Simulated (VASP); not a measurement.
Runs of VASP 6.6.1 on AcP. The structure is that of space group Fm-3m (No. 225), or close to it. The cells are those of the table. 

| cell | k mesh | gap on the mesh (eV) | pressure (GPa) |
| --- | --- | --- | --- |
| a = 4.417 Å, angles 60.0°, 2 atoms | 6 × 6 × 6 | none | -0.7 |
| a = 4.401 Å, angles 60.0°, 2 atoms | 8 × 8 × 8 | none | (b) |
| a = 4.371 Å, angles 60.0°, 2 atoms | 8 × 8 × 8 | none | 1.5 |
| a = 4.341 Å, angles 60.0°, 2 atoms | 8 × 8 × 8 | none | 3.1 |
| a = 4.395 Å, angles 60.0°, 2 atoms | 8 × 8 × 8 | none | (a) |

Alike in all rows: task single point; level PBEsol; potentials or basis VASP PAW PBE potentials, release 64 (Ac, P); no spin polarisation; cutoff (eV) 500; smearing gaussian 0.05 eV.

**Question.** Estimate the missing entries.

**Answer.** (a) 0.2; (b) 0.0.

Caveats: the PAW data sets were made with another functional, which shifts forces and pressure a little; spin-orbit coupling is left out, which moves the levels of the heavy elements; the cell stands under pressure (at least some runs).

A k mesh can miss the band edges, and the runs leave out spin-orbit coupling on Ac.

A gap of «none» marks levels without a gap at the run's occupations.

Timing: 5 timed runs behind this (PBEsol single point; inputs of 2 atoms) took 11 to 17 s of wall time each (median 16 s), on one MPI rank of Intel Xeon Platinum 8488C (Sapphire Rapids). Launch command: `mpirun -np 1 vasp_std > vasp.out`. The hosts were shared with other jobs.
